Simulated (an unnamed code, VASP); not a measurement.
## Two plane-wave programs on C

```
CELL_PARAMETERS angstrom
0.00000 1.76580 1.76580
1.76580 0.00000 1.76580
1.76580 1.76580 0.00000
ATOMIC_POSITIONS crystal
C 0.00000 0.00000 0.00000
C 0.25000 0.25000 0.25000
```

Alike in both runs: task relaxation of cell and atoms; functional LDA; k mesh 12 × 12 × 12; occupations gaussian, width 0.02 eV; no spin polarisation.

```csv
,VASP,unnamed code
version,VASP 6.6.1,unnamed code
potentials or method,"VASP PAW LDA potentials, release 64 (C), cutoff 600 eV","scalar-relativistic, plane waves, PAW"
valence electrons in the cell,8,8
```

```csv
,VASP,unnamed code,unnamed code less VASP
"gap on the k mesh at the Fermi level, each at its own relaxed structure (eV)",4.19,4.20,+0.009
relaxed volume (Å³/atom),5.52,5.51,-0.011
relaxed cell length with the largest relative difference (Å),2.499,2.497,-0.0017
```

LDA's correlation is that of Perdew and Zunger in VASP and of Perdew and Wang (1992) in the unnamed code.

Cost of the runs:

- unnamed code: 0.75 s of wall time on 4 threads of an Arm Neoverse V2, started by `dft run input.yaml --threads 4 --pin off --max-ram 10240MiB --backend cpu --events-out ev --progress --plain --runs-dir out`.

Each time is that of a single run on a host shared with other jobs, which can slow it. The unnamed code's time covers its whole relaxation, of 4 steps. The unnamed code was a development build.
